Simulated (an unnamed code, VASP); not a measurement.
# InAgS in VASP and in the unnamed code

Contents of INCAR:

```
SYSTEM = InAgS
PREC     = Accurate       ! precision mode
ENCUT    = 600            ! plane-wave cutoff, eV
EDIFF    = 1E-6           ! SCF threshold, eV
ISMEAR   = 0              ! smearing method
SIGMA    = 0.1            ! smearing width, eV
LREAL    = .FALSE.        ! projectors in reciprocal space
LASPH    = .TRUE.         ! aspherical terms in the spheres
NELM     = 60             ! most SCF steps
ALGO     = Normal         ! electronic algorithm
ISIF     = 3              ! what is computed and relaxed
LWAVE    = .FALSE.        ! write WAVECAR
LCHARG   = .FALSE.        ! write CHGCAR
GGA      = PE             ! functional
IBRION   = 2              ! ionic algorithm
NSW      = 90             ! ionic steps
EDIFFG   = -0.04          ! ionic threshold
```

Contents of KPOINTS:

```
regular mesh
0
G
  4 4 4
  0 0 0
```

The input POSCAR:

```
InAgS
1.0
    4.2991035300      0.0000000000      0.0000000000
    0.0000000000      4.2991035300      0.0000000000
    0.0000000000      0.0000000000      4.1109438300
In Ag S
1 1 1
Direct
    0.0000000000      0.0000000000      0.0000000000
    0.5000000000      0.5000000000      0.5000000000
    0.5000000000      0.5000000000      0.0000000000
```

Input for the unnamed code:

```yaml
crystal:
  lattice:
    - [4.29910353, 0.0, 0.0]
    - [0.0, 4.29910353, 0.0]
    - [0.0, 0.0, 4.11094383]
  atoms:
    - { symbol: In, position: [0.0, 0.0, 0.0] }
    - { symbol: Ag, position: [0.5, 0.5, 0.5] }
    - { symbol: S, position: [0.5, 0.5, 0.0] }
basis:
  ecutwfc: 420
kpoints:
  mp_grid: { grid: [4, 4, 4] }
hamiltonian:
  xc: pbe
scf:
  occupations: { method: gaussian, width: 0.1 }
  lower_state_search: "off"
output:
  forces: true
  stress: true
  eigenvalues: true
relax:
  adjacent_minimum: "off"
  f_tol: 0.04
  max_steps: 70
  cell: { stress_tol: 0.4 }
```

Alike in both runs: task relaxation of cell and atoms; functional PBE; k mesh 4 × 4 × 4; occupations gaussian, width 0.1 eV; no spin polarisation.

|  | VASP | unnamed code |
| --- | --- | --- |
| version | VASP 6.6.1 | unnamed code |
| potentials or method | VASP PAW PBE potentials, release 64 (In_d, Ag, S), cutoff 600 eV | scalar-relativistic, plane waves, PAW |
| valence electrons in the cell | 30 | 38 |

The unnamed code gave:

```
gap on the k mesh at the Fermi level, each at its own relaxed structure (eV) : none
relaxed volume (Å³/atom)                                                     : 29.04
relaxed cell length with the largest relative difference (Å)                 : 4.307
```

**Question.** Estimate VASP's values.

**Answer.** gap on the k mesh at the Fermi level, each at its own relaxed structure (eV): none; relaxed volume (Å³/atom): 29.26; relaxed cell length with the largest relative difference (Å): 4.324.

A gap of «none» marks a metal or a gap that the smearing closes. VASP's potentials hold 30 valence electrons a cell and the unnamed code's 38, so a difference there can come from the potentials and not from the codes.

The k mesh is coarse, so the values compare programs but aren't converged. Noted on VASP's run: the volume moved by over 15 %.

How long it took:

|  | VASP | unnamed code |
| --- | --- | --- |
| wall time | not given | 15 s |
| run on | 1 core | 1 thread |
| processor | AMD EPYC 7R43 (Zen 3) | Arm Neoverse V1 |
| launch command | `mpirun -np 1 vasp_std > vasp.out` | `dft run input.yaml --threads 1 --pin off --max-ram 2048MiB --backend cpu --events-out ev --progress --plain --runs-dir out` |

Each time is that of a single run on a host shared with other jobs, which can slow it. The unnamed code's time covers its whole relaxation, of 7 steps. The unnamed code was a development build.
